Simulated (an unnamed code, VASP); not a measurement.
CoPtO2 in VASP and in the unnamed code

```
Co Pt O
1.0
     2.81018    0.00000    0.00000
    -1.40509    2.43369    0.00000
     1.41573    0.00000   17.69662
Co Pt O
3 3 6
Direct
  0.66667 0.33333 0.83333
  0.33333 0.66667 0.16667
  0.00000 0.00000 0.50000
  0.00000 0.00000 0.00000
  0.66667 0.33333 0.33333
  0.33333 0.66667 0.66667
  0.98077 0.99973 0.88789
  0.35256 0.66694 0.77878
  0.64744 0.33306 0.22122
  0.01923 0.00027 0.11211
  0.31410 0.66639 0.55456
  0.68590 0.33361 0.44544
```

Change from the starting cell: shear of c along a, cell held, atoms relaxed: +8.0 %.

Alike in both runs: functional PBEsol; k mesh 12 × 12 × 2; occupations gaussian, width 0.1 eV; no spin polarisation.

The unnamed code relaxed the structure, and its values are those at the end. VASP's run is a single point on that final structure, the one shown.

|  | VASP | unnamed code |
| --- | --- | --- |
| version | VASP 6.6.1 | unnamed code |
| potentials or method | VASP PAW PBE potentials, release 64 (Co, Pt, O), cutoff 520 eV | scalar-relativistic, plane waves, PAW |
| valence electrons in the cell | 93 | 141 |

The unnamed code gave:

```
gap on the k mesh at the Fermi level (eV) : none
pressure (GPa)                            : -0.3
rms of the force components (eV/Å)        : 0.002
```

Q: Estimate VASP's values.

A: gap on the k mesh at the Fermi level (eV): none; pressure (GPa): -0.2; rms of the force components (eV/Å): 0.005.

VASP's potentials were made for PBE, not for PBEsol. A gap of «none» marks a metal or a gap that the smearing closes. With one functional, cell and mesh, what is left measures potentials, basis and numerics. VASP's potentials hold 93 valence electrons a cell and the unnamed code's 141, so a difference there can come from the potentials and not from the codes. The unnamed code's warnings: stress scf threshold loose.

Spin-orbit coupling is off throughout.

Time and hardware:

|  | VASP | unnamed code |
| --- | --- | --- |
| wall time | not given | 151 s |
| run on | 1 core | 1 thread |
| processor | Intel Xeon 6975P-C (Granite Rapids) | Intel Xeon 6975P-C (Granite Rapids) |
| launch command | `mpirun -np 1 vasp_std > vasp.out` | `dft run input.yaml --threads 1 --pin off --max-ram 2560MiB --backend cpu --events-out ev --progress --plain --runs-dir out` |

Each run was timed once on a shared host, so it is rough. The unnamed code's time covers its whole relaxation, of 4 steps. The unnamed code was a development build.
